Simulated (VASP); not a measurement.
# Ge (Fd-3m) in VASP: single point with LDA

Aim: the single point of Ge with LDA.

Program: VASP 6.6.1. These are calculated values, not measurements. Logs are shortened: lines on timing, memory, paths and dates and some standing lists are left out, and cuts for length are marked.

## 1. The cell of the first run

It takes space group Fd-3m (No. 227, cubic). Conventional cell: a = 5.622 Å, b = 5.622 Å, c = 5.622 Å, α = 90.00°, β = 90.00°, γ = 90.00°. Ge (site symmetry -43m) has 4 Ge at 2.43 Å within 3.2 Å.

## 2. Single point, LDA

Input file POSCAR:

```
Ge
1.0
    0.0000000000      2.8107739349      2.8107739349
    2.8107739349      0.0000000000      2.8107739349
    2.8107739349      2.8107739349      0.0000000000
Ge
2
Direct
    0.0000000000      0.0000000000      0.0000000000
    0.2500000000      0.2500000000      0.2500000000
```

Input file INCAR.step1:

```
SYSTEM = Ge
PREC = Accurate
ENCUT = 410
EDIFF = 1E-6
ISMEAR = 0
SIGMA = 0.1
LREAL = .False.
LASPH = .True.
NELM = 120
ALGO = Normal
ISIF = 2
LWAVE = .False.
LCHARG = .True.
NBANDS = 21
GGA_COMPAT = .False.
NEDOS = 2001
LORBIT = 11
```

Input file KPOINTS.step1:

```
regular mesh
0
Gamma
  14 14 14
  0 0 0
```

Input file INCAR.step2:

```
SYSTEM = Ge
PREC = Accurate
ENCUT = 410
EDIFF = 1E-6
ISMEAR = -5
SIGMA = 0.1
LREAL = .False.
LASPH = .True.
NELM = 120
ALGO = Normal
ISIF = 2
LWAVE = .False.
LCHARG = .False.
LORBIT = 10
NBANDS = 21
NEDOS = 1001
ICHARG = 11
GGA_COMPAT = .False.
```

Input file KPOINTS.step2:

```
regular mesh
0
Gamma
  21 21 21
  0 0 0
```

Potentials or basis: VASP PAW LDA potentials, release 64 (Ge_d).

On the command line:

```bash
cat potpaw_LDA.64/Ge_d/POTCAR > POTCAR
cp INCAR.step1 INCAR
cp KPOINTS.step1 KPOINTS
mpirun -np 1 vasp_std > vasp.out
cp INCAR.step2 INCAR
cp KPOINTS.step2 KPOINTS
mpirun -np 1 vasp_std > vasp.out
```

OUTCAR:

```text
SYSTEM = Ge
   PREC = Accurate
   ENCUT = 410
   EDIFF = 1E-6
   ISMEAR = -5
   LREAL = .False.
   LASPH = .True.
   NELM = 120
   ISIF = 2
   LORBIT = 10
   ICHARG = 11

 ion  position               nearest neighbor table
   1  0.000  0.000  0.000-   2 2.43   2 2.43   2 2.43   2 2.43
   2  0.250  0.250  0.250-   1 2.43   1 2.43   1 2.43   1 2.43

  LATTYP: Found a face centered cubic cell.
 ALAT       =     5.6215478698

  Lattice vectors:

 A1 = (   0.0000000000,   2.8107739349,   2.8107739349)
 A2 = (   2.8107739349,   0.0000000000,   2.8107739349)
 A3 = (   2.8107739349,   2.8107739349,   0.0000000000)

Analysis of symmetry for initial positions (statically):
=====================================================================
 Subroutine PRICEL returns:
 Original cell was already a primitive cell.

 Routine SETGRP: Setting up the symmetry group for a
 face centered cubic supercell.

 Subroutine GETGRP returns: Found 48 space group operations
 (whereof 24 operations were pure point group operations)
 out of a pool of 48 trial point group operations.

The static configuration has the point symmetry T_d .
 The point group associated with its full space group is O_h .

Analysis of symmetry for dynamics (positions and initial velocities):
=====================================================================
 Subroutine PRICEL returns:
 Original cell was already a primitive cell.

 Routine SETGRP: Setting up the symmetry group for a
 face centered cubic supercell.

 Subroutine GETGRP returns: Found 48 space group operations
 (whereof 24 operations were pure point group operations)
 out of a pool of 48 trial point group operations.

The dynamic configuration has the point symmetry T_d .
 The point group associated with its full space group is O_h .

 Subroutine INISYM returns: Found 48 space group operations
 (whereof 24 operations are pure point group operations),
 and found     1 'primitive' translations

----------------------------------------------------------------------------------------

                                     Primitive cell

  volume of cell :      44.4128

  direct lattice vectors                    reciprocal lattice vectors
     0.000000000  2.810773935  2.810773935    -0.177886949  0.177886949  0.177886949
     2.810773935  0.000000000  2.810773935     0.177886949 -0.177886949  0.177886949
     2.810773935  2.810773935  0.000000000     0.177886949  0.177886949 -0.177886949

  length of vectors
     3.975034620  3.975034620  3.975034620     0.308109234  0.308109234  0.308109234

  position of ions in fractional coordinates (direct lattice)
     0.000000000  0.000000000  0.000000000
     0.250000000  0.250000000  0.250000000

  ion indices of the primitive-cell ions
   primitive index   ion index
                 1           1
                 2           2

----------------------------------------------------------------------------------------

 KPOINTS: regular mesh

Automatic generation of k-mesh.
 Grid dimensions read from file:
 generate k-points for:   21   21   21

 Generating k-lattice:

  Cartesian coordinates                     Fractional coordinates (reciprocal lattice)
    -0.008470807  0.008470807  0.008470807     0.047619048  0.000000000  0.000000000
     0.008470807 -0.008470807  0.008470807     0.000000000  0.047619048  0.000000000
     0.008470807  0.008470807 -0.008470807     0.000000000  0.000000000  0.047619048

  Length of vectors
     0.014671868  0.014671868  0.014671868

  Shift w.r.t. Gamma in fractional coordinates (k-lattice)
     0.000000000  0.000000000  0.000000000

 TETIRR: Found   1276 inequivalent tetrahedra from    55566

 Subroutine IBZKPT returns following result:
 ===========================================

 Found    286 irreducible k-points:

 Following reciprocal coordinates:
            Coordinates               Weight
  0.000000  0.000000  0.000000      1.000000
  0.047619  0.000000  0.000000      8.000000
  0.095238  0.000000  0.000000      8.000000
  0.142857  0.000000  0.000000      8.000000
  0.190476  0.000000  0.000000      8.000000
  0.238095  0.000000  0.000000      8.000000
[... 16 lines left out ...]
 -0.428571  0.047619  0.000000     24.000000
 -0.380952  0.047619  0.000000     24.000000
 [... further k-points ...]
   k-points           NKPTS =    286   k-points in BZ     NKDIM =    286   number of bands    NBANDS=     21
   number of dos      NEDOS =   1001   number of ions     NIONS =      2
   total plane-waves  NPLWV =  21952
   dimension x,y,z NGX =    28 NGY =   28 NGZ =   28
   dimension x,y,z NGXF=    56 NGYF=   56 NGZF=   56
   ions per type =               2
   NGX,Y,Z   is equivalent  to a cutoff of  11.71, 11.71, 11.71 a.u.
   NGXF,Y,Z  is equivalent  to a cutoff of  23.42, 23.42, 23.42 a.u.
 SYSTEM =  Ge
   PREC   = accura    normal or accurate (medium, high low for compatibility)
   ISTART =      0    job   : 0-new  1-cont  2-samecut
   ICHARG =     11    charge: 1-file 2-atom 10-const
   ISPIN  =      1    spin polarized calculation?
   LNONCOLLINEAR =      F non collinear calculations
   LSORBIT =      F    spin-orbit coupling
   LASPH  =      T    aspherical Exc in radial PAW
   ENCUT  =  410.0 eV  30.13 Ry    5.49 a.u.   6.56  6.56  6.56*2*pi/ulx,y,z
   NELM   =    120;   NELMIN=  2; NELMDL=  0     # of ELM steps
   EDIFF  = 0.1E-05   stopping-criterion for ELM
   LREAL  =      F    real-space projection
   EDIFFG = 0.1E-04   stopping-criterion for IOM
   NSW    =      0    number of steps for IOM
   IBRION =     -1    ionic relax: 0-MD 1-quasi-New 2-CG
   NFREE  =      0    steps in history (QN), initial steepest desc. (CG)
   ISIF   =      2    stress and relaxation
   ISYM   =      2    0-nonsym 1-usesym 2-fastsym
   POTIM  = 0.5000    time-step for ionic-motion
   TEBEG  =    0.0;   TEEND  =   0.0 temperature during run
   PSTRESS=    0.0 pullay stress
   NELECT =      28.0000    total number of electrons
   NUPDOWN=      -1.0000    fix difference up-down
   EMIN   =  10.00;   EMAX   =-10.00  energy-range for DOS
   EFERMI =   0.00;   METHOD = LEGACY
   ISMEAR =    -5;   SIGMA  =   0.10  broadening in eV -4-tet -1-fermi 0-gaus
   EFERMI_NEDOS =   21; number of points for ismear=-14 and -15
   IALGO  =     38    algorithm
   IMIX   =      4    mixing-type and parameters
     AMIX     =   0.40;   BMIX     =  1.00
     AMIX_MAG =   1.60;   BMIX_MAG =  1.00
  volume/ion in A,a.u.               =      22.21       149.86
  Fermi-wavevector in a.u.,A,eV,Ry     =   1.403756  2.652714 26.810697  1.970531
  Thomas-Fermi vector in A             =   2.526386
   LORBIT       =     10    0 simple, 1 ext, 2 COOP (PROOUT), +10 PAW based schemes
   GGA     = CA    functional components
   LHFCALC =     F    Hartree Fock is set to
   AEXX    =    0.0000 exact exchange contribution
   IVDW    =     0    specifies the selected vdW correction
   LEPSILON=     F    determine dielectric tensor
   LRPA    =     F    only Hartree local field effects (RPA)
 non-spin polarized calculation
 Fermi weights with tetrahedron method with Bloechl corrections
  energy-cutoff  :      410.00
  volume of cell :       44.41
 maximum number of plane-waves:       871

 number of electron      28.0000006 magnetization

 Free energy of the ion-electron system (eV)
  ---------------------------------------------------
  ext. energy  EPLUGINS =         0.00000000
  ---------------------------------------------------
  free energy    TOTEN  =       -10.39410948 eV

  energy without entropy =      -10.39410948  energy(sigma->0) =      -10.39410948

 E-fermi :   4.9207     XC(G=0): -10.3798

 val. band max:        4.9099415682   @ k =   0.0000   0.0000   0.0000
 cond. band min:       4.9448613791   @ k =   0.0000   0.0000   0.0000
 fundamental gap:      0.0349198109
 Fermi energy:         4.9207302028

 k-point     1 :       0.0000    0.0000    0.0000
  band No.  band energies     occupation
      1     -20.0514      2.00000
      2     -20.0514      2.00000
      3     -20.0514      2.00000
      4     -20.0129      2.00000
      5     -20.0129      2.00000
      6     -19.7930      2.00000
[... 13 lines left out ...]
     20      14.5158      0.00000
     21      14.5158      0.00000

 k-point     2 :       0.0476    0.0000    0.0000
  band No.  band energies     occupation
      1     -20.0531      2.00000
      2     -20.0531      2.00000
      3     -20.0510      2.00000
      4     -20.0107      2.00000
      5     -20.0107      2.00000
      6     -19.7955      2.00000
[... 13 lines left out ...]
     20      14.2279      0.00000
     21      14.2279      0.00000

 k-point     3 :       0.0952    0.0000    0.0000
  band No.  band energies     occupation
      1     -20.0570      2.00000
      2     -20.0570      2.00000
      3     -20.0501      2.00000
      4     -20.0051      2.00000
      5     -20.0051      2.00000
      6     -19.8008      2.00000
[... 13 lines left out ...]
     20      13.7800      0.00000
     21      13.7800      0.00000
[... 457 lines left out ...]
 k-point    23 :      -0.4286    0.0476    0.0000
  band No.  band energies     occupation
      1     -20.0786      2.00000
      2     -20.0780      2.00000
      3     -20.0306      2.00000
      4     -19.9695      2.00000
      5     -19.9660      2.00000
      6     -19.8304      2.00000
[... 13 lines left out ...]
     20      15.1101      0.00000
     21      16.0991      0.00000

 k-point    24 :      -0.3810    0.0476    0.0000
  band No.  band energies     occupation
      1     -20.0778      2.00000
      2     -20.0773      2.00000
      3     -20.0322      2.00000
      4     -19.9719      2.00000
      5     -19.9664      2.00000
      6     -19.8312      2.00000
[... 13 lines left out ...]
     20      14.3267      0.00000
     21      15.5523      0.00000

 [... further k-points ...]

------------------------ aborting loop because EDIFF is reached ----------------------------------------

  FORCE on cell =-STRESS in cart. coord.  units (eV):
  Direction    XX          YY          ZZ          XY          YZ          ZX
  --------------------------------------------------------------------------------------
  -------------------------------------------------------------------------------------
  Total       -0.0753424     -0.0753424     -0.0753424      0.0000000      0.0000000     -0.0000000
  in kB       -2.7179547     -2.7179547     -2.7179547      0.0000000      0.0000000     -0.0000000
  external PRESSURE =      -2.7179547 kB  Pullay stress =       0.0000000 kB

 VOLUME and BASIS-vectors are now :
 -----------------------------------------------------------------------------
  energy-cutoff  :      410.00
  volume of cell :       44.41
      direct lattice vectors                 reciprocal lattice vectors
     0.000000000  2.810773935  2.810773935    -0.177886949  0.177886949  0.177886949
     2.810773935  0.000000000  2.810773935     0.177886949 -0.177886949  0.177886949
     2.810773935  2.810773935  0.000000000     0.177886949  0.177886949 -0.177886949

 POSITION                                       TOTAL-FORCE (eV/Angst)
 -----------------------------------------------------------------------------------
      0.00000      0.00000      0.00000        -0.000000     -0.000000      0.000000
      1.40539      1.40539      1.40539         0.000000      0.000000     -0.000000
 -----------------------------------------------------------------------------------
    total drift:                                0.000000      0.000000      0.000000

  FREE ENERGIE OF THE ION-ELECTRON SYSTEM (eV)
  ---------------------------------------------------
  free  energy   TOTEN  =       -10.3941094792 eV

  energy  without entropy=      -10.3941094792  energy(sigma->0) =      -10.39410948

 total charge

# of ion       s       p       d       tot
------------------------------------------
    1        1.139   1.284  10.026  12.449
    2        1.139   1.284  10.026  12.449
--------------------------------------------------
tot          2.279   2.568  20.051  24.898
```

Run time: 87 s. Hardware: 1 thread of Intel Xeon Platinum 8559C (Emerald Rapids), shared host; peak memory 0.25 GiB.

What came out:

| Property | Result |
| --- | --- |
| Valence electrons inside the program's atomic spheres | Ge 12.45 |
